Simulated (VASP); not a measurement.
Here is a VASP 6.6.1 calculation.

INCAR

```
ALGO = Normal
EDIFF = 1E-6
ENCUT = 500
GGA = PS
GGA_COMPAT = F
ISIF = 2
ISMEAR = -1
LASPH = T
LCHARG = F
LREAL = F
LWAVE = F
NBANDS = 21
NELM = 120
PREC = Accurate
SIGMA = 0.05
```

KPOINTS

```
k-points
0
Gamma
  6 6 6
```

File POSCAR:

```
Sn
1.0
    0.0000000000      3.2713387455      3.2713387455
    3.2713387455      0.0000000000      3.2713387455
    3.2713387455      3.2713387455      0.0000000000
Sn
2
Direct
    0.0000000000      0.0000000000      0.0000000000
    0.2500000000      0.2500000000      0.2500000000
```

Potentials or basis: VASP PAW PBE potentials, release 64 (Sn_d).

Launch:

```sh
$ cat potpaw_PBE.64/Sn_d/POTCAR > POTCAR
$ mpirun -np 1 vasp_std > vasp.out
```

(1) Estimate the pressure.

(2) Estimate the band gap on the k mesh.

Answers

(1) -0.1 GPa.

(2) zero (bands 14 and 15 overlap by 0.20 eV).

Caveat: the PAW data sets were made with another functional, which shifts forces and pressure a little; spin-orbit coupling is left out, which moves the levels of the heavy elements.

Cost: the PBEsol single point behind this (2 atoms in its input) took 18 s (wall time) on one MPI rank of Intel Xeon Platinum 8375C (Ice Lake). The host was shared with other jobs, which can slow a run.
